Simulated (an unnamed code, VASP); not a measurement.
**One calculation of Zn2InO, two programs**

The input INCAR:

```
SYSTEM = Zn2InO
PREC = Accurate ; ENCUT = 520
EDIFF = 1E-6 ; ISMEAR = 0
SIGMA = 0.2 ; LREAL = .False.
LASPH = .True. ; NELM = 60
ALGO = Normal ; ISIF = 2
LWAVE = .False. ; LCHARG = .False.
GGA = PE ; NBANDS = 53
```

File KPOINTS:

```
regular mesh
0
Gamma
  6 4 4
  0 0 0
```

Contents of POSCAR:

```
Zn2InO
1.0
    0.0000000000     -3.2056880635      0.0000000000
   -6.4113761270      0.0000000000      0.0000000000
    0.0000000000      0.0000000000     -6.8466149919
Zn In O
4 2 2
Direct
    0.0000000000      0.7500000000      0.1764357532
    0.0000000000      0.2500000000      0.1764357532
    0.5000000000      1.0000000000      0.8235642468
    0.5000000000      0.5000000000      0.8235642468
    0.5000000000      0.7500000000      0.5000000000
    0.5000000000      0.2500000000      0.5000000000
    1.0000000000      1.0000000000      1.0000000000
    0.0000000000      0.5000000000      1.0000000000
```

Input for the unnamed code:

```yaml
crystal:
  lattice:
    - [0.0, -3.2056880635, 0.0]
    - [-6.411376127, 0.0, 0.0]
    - [0.0, 0.0, -6.8466149919]
  atoms:
    - { symbol: Zn, position: [0.0, 0.75, 0.1764357532] }
    - { symbol: Zn, position: [0.0, 0.25, 0.1764357532] }
    - { symbol: Zn, position: [0.5, 1.0, 0.8235642468] }
    - { symbol: Zn, position: [0.5, 0.5, 0.8235642468] }
    - { symbol: In, position: [0.5, 0.75, 0.5] }
    - { symbol: In, position: [0.5, 0.25, 0.5] }
    - { symbol: O, position: [1.0, 1.0, 1.0] }
    - { symbol: O, position: [0.0, 0.5, 1.0] }
basis:
  ecutwfc: 420
kpoints:
  mp_grid: { grid: [6, 4, 4] }
hamiltonian:
  xc: pbe
scf:
  occupations: { method: gaussian, width: 0.2 }
  lower_state_search: "off"
output:
  forces: true
  stress: true
  eigenvalues: true
```

Alike in both runs: task single point; functional PBE; k mesh 6 × 4 × 4; occupations gaussian, width 0.2 eV; no spin polarisation.

|  | VASP | unnamed code |
| --- | --- | --- |
| version | VASP 6.6.1 | unnamed code |
| potentials or method | VASP PAW PBE potentials, release 64 (Zn, In_d, O), cutoff 520 eV | scalar-relativistic, plane waves, PAW |
| valence electrons in the cell | 86 | 86 |

VASP gave:

```
gap on the k mesh at the Fermi level (eV)                     : none
pressure (GPa)                                                : 0.5
traceless stress, the component that is largest in VASP (GPa) : -0.33
rms of the force components (eV/Å)                            : 0.030
```

Q: What did the unnamed code give for the same quantities?

A: gap on the k mesh at the Fermi level (eV): none; pressure (GPa): 0.2; traceless stress, the component that is largest in VASP (GPa): -0.31; rms of the force components (eV/Å): 0.006.

Atom by atom the forces differ by 0.025 eV/Å (rms over components). A gap of «none» marks a metal or a gap that the smearing closes.

Run times:

- unnamed code: 12 s of wall time on 1 thread of an Intel Xeon 6975P-C (Granite Rapids), started by `dft run input.yaml --threads 1 --pin off --max-ram 2560MiB --backend cpu --events-out ev --progress --plain --runs-dir out`.

Each run was timed once on a shared host, so it is rough. A run may also have computed things that aren't shown. The unnamed code was a development build.
